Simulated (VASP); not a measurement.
AlNi:

```
Ni Al
1.0
     2.86000    0.00000    0.00000
     0.00000    2.86000    0.00000
     0.00000    0.00000    2.86000
Ni Al
1 1
Direct
  0.00000 0.00000 0.00000
  0.50000 0.50000 0.50000
```

| Item | Value |
| --- | --- |
| Program | VASP 6.6.1 |
| Task | relaxation of cell and atoms |
| Functional | PBE |
| Potentials or basis | VASP PAW PBE potentials, release 64 (Ni, Al) |
| Cutoff | 600 eV |
| k mesh | 14 × 14 × 14 |
| Occupations | gaussian, width 0.1 eV |
| Spin | no spin polarisation |

At the start: pressure 5.9 GPa; volume 11.70 Å³/atom.

How do energy, volume and symmetry change on relaxing?

Over 3 steps the energy falls by 7.3 meV/atom and the volume is 12.11 Å³/atom (+3.5 %); space group Pm-3m (No. 221, to 0.1 Å) before and after.

Step by step:
```tsv
step	energy change (eV)	largest force (eV/Å)	pressure (GPa)	volume (Å³)
1	0.0000	0.0000	5.88	23.39
2	-0.0060	0.0000	-4.06	24.88
3	-0.0146	0.0000	-0.02	24.22
```

Final structure:
```
CELL_PARAMETERS angstrom
2.89315 0.00000 0.00000
0.00000 2.89315 0.00000
0.00000 0.00000 2.89315
ATOMIC_POSITIONS crystal
Ni 0.00000 0.00000 0.00000
Al 0.50000 0.50000 0.50000
```

The PBE cell relaxation behind this (2 atoms in its input) took 52 s of wall time on one MPI rank of Intel Xeon 8481C. Launch command: `mpirun -np 1 vasp_std > vasp.out`. The host was shared, so the time is rough.
